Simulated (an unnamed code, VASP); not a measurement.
# AlN in VASP and in the unnamed code

```xyz
4
Lattice="3.0886 0.0000 0.0000 -1.5443 2.6748 0.0000 0.0000 0.0000 5.3391" Properties=species:S:1:pos:R:3 pbc="T T T"
Al    0.0000    1.7832    0.0081
Al    1.5443    0.8916    2.6777
N     0.0000    1.7832    2.0474
N     1.5443    0.8916    4.7170
```

Alike in both runs: task relaxation of the atoms; functional LDA; k mesh 9 × 9 × 6; occupations gaussian, width 0.05 eV; no spin polarisation.

```csv
,VASP,unnamed code
version,VASP 6.6.1,unnamed code
potentials or method,"VASP PAW LDA potentials, release 64 (Al, N), cutoff 520 eV","scalar-relativistic, plane waves, PAW"
valence electrons in the cell,16,16
```

```csv
,VASP,unnamed code,unnamed code less VASP
"gap on the k mesh at the Fermi level, each at its own relaxed structure (eV)",3.57,3.57,0.000
```

LDA's correlation is that of Perdew and Zunger in VASP and of Perdew and Wang (1992) in the unnamed code. The unnamed code's warnings: stress scf threshold loose.

Cost of the runs:

|  | VASP | unnamed code |
| --- | --- | --- |
| wall time | not given | 9.9 s |
| run on | 1 core | 1 thread |
| processor | Intel Xeon 6975P-C | Intel Xeon Platinum 8259CL (Skylake/Cascade Lake) |
| launch command | `mpirun -np 1 vasp_std > vasp.out` | `dft run input.yaml --threads 1 --pin off --max-ram 2048MiB --backend cpu --events-out ev --progress --plain --runs-dir out` |

Each time is that of a single run on a shared host, so it is rough. The unnamed code's time covers its whole relaxation, of 4 steps. The unnamed code was a development build. These times show the scale of the cost.
